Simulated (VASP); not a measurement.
A run of VASP 6.6.1 is set up as follows.

Contents of INCAR:

```
SYSTEM = TaGe3W2
PREC     = Accurate       ! precision mode
ENCUT    = 500            ! plane-wave cutoff, eV
EDIFF    = 1E-6           ! SCF threshold, eV
ISMEAR   = 0              ! smearing method
SIGMA    = 0.1            ! smearing width, eV
LREAL    = .False.        ! projectors in reciprocal space
LASPH    = .True.         ! aspherical terms in the spheres
NELM     = 120            ! most SCF steps
ALGO     = Normal         ! electronic algorithm
ISIF     = 2              ! what is computed and relaxed
LWAVE    = .False.        ! write WAVECAR
LCHARG   = .False.        ! write CHGCAR
GGA      = PE             ! functional
NBANDS   = 50             ! bands
GGA_COMPAT= .False.
```

KPOINTS

```
regular mesh
0
Gamma
  6 6 2
  0 0 0
```

POSCAR

```
TaGe3W2
1.0
    3.4317369586      0.0000000000      0.0000000000
    0.0000000000      3.4317369586      0.0000000000
    0.0000000000      0.0000000000      8.4622631619
Ta Ge W
1 3 2
Direct
    0.0000000000      0.0000000000      0.0000000000
    0.0000000000      0.0000000000      0.6800261871
    0.0000000000      0.0000000000      0.3199738129
    0.5000000000      0.5000000000      0.5000000000
    0.5000000000      0.5000000000      0.1928426385
    0.5000000000      0.5000000000      0.8071573615
```

Potentials or basis: VASP PAW PBE potentials, release 64 (Ta_pv, Ge_d, W_sv).

Run with:

```console
$ cat potpaw_PBE.64/Ta_pv/POTCAR potpaw_PBE.64/Ge_d/POTCAR potpaw_PBE.64/W_sv/POTCAR > POTCAR
$ mpirun -np 1 vasp_std > vasp.out
```

(1) What does it give for the band gap on the k mesh?

(2) Predict the largest force.

(3) Estimate the pressure.

Results:

(1) zero (an odd number of electrons rules out a gap without spin polarisation).

(2) 0.073 eV/Å.

(3) 0.1 GPa.

Caveat: the k points lie up to 0.37 Å⁻¹ apart, too coarse for converged energies and pressures of a metal; spin-orbit coupling is left out, which moves the levels of the heavy elements; an odd number of electrons without spin polarisation forces a metal; a magnetic or distorted state may lie lower.

The PBE single point behind this (6 atoms in its input) took 91 s (wall time) on one MPI rank of Intel Xeon (Emerald Rapids). The host was shared, so the time is rough.
